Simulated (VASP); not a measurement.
Runs of VASP 6.6.1 on LiCl. The structure is that of space group Fm-3m (No. 225), or close to it. The cells are those of the table. 

| task | level | cell | cutoff (eV) | smearing | gap on the mesh (eV) | pressure (GPa) | relaxed volume (Å³/atom) |
| --- | --- | --- | --- | --- | --- | --- | --- |
| relaxation of cell and atoms | RPBE | relaxed from a = 3.767 Å, angles 60.0°, 2 atoms | 750 | methfessel-paxton 0.01 eV | 6.22 | -0.1 | (b) |
| relaxation of cell and atoms | r2SCAN | relaxed from a = 3.767 Å, angles 60.0°, 2 atoms | 830 | methfessel-paxton 0.005 eV | (c) | 0.1 | 16.46 |
| single point | RPBE | a = 3.718 Å, angles 60.0°, 2 atoms | 750 | methfessel-paxton 0.01 eV | 6.20 | (a) | - |
| single point | r2SCAN | a = 3.616 Å, angles 60.0°, 2 atoms | 830 | gaussian 0.1 eV | 7.35 | -0.5 | - |
| single point | r2SCAN | a = 3.615 Å, angles 60.0°, 2 atoms | 830 | methfessel-paxton 0.0811 eV | 7.36 | -0.5 | - |
| relaxation of cell and atoms | r2SCAN | relaxed from a = 3.767 Å, angles 60.0°, 2 atoms | 830 | gaussian 0.1 eV | 7.44 | 0.0 | 16.49 |
| single point | r2SCAN | a = 3.615 Å, angles 60.0°, 2 atoms | 830 | methfessel-paxton 0.005 eV | 7.36 | -0.5 | - |
| relaxation of cell and atoms | r2SCAN | relaxed from a = 3.767 Å, angles 60.0°, 2 atoms | 830 | methfessel-paxton 0.0811 eV | 7.46 | 0.1 | 16.46 |

Alike in all rows: potentials or basis VASP PAW PBE potentials, release 64 (Cl, Li_sv); no spin polarisation; k mesh 6 × 6 × 6.

Problem. Estimate the missing entries.

Solution. (a) -0.2; (b) 18.10; (c) 7.45.

Caveats: the PAW data sets were made with another functional, which shifts forces and pressure a little.

A k mesh can miss the band edges.

Wall times with 2 atoms in the input: RPBE single point, 6.9 s; RPBE cell relaxation, 28 s; r2SCAN single point (3 runs), 41 to 53 s each; r2SCAN cell relaxation (3 runs), 4.7 to 9.9 min each. They ran on one MPI rank of Intel Xeon (Emerald Rapids) or Intel Xeon 8481C. Launch command: `mpirun -np 1 vasp_std > vasp.out`. Each time covers all that its run computed. The hosts were shared, so the times are rough.
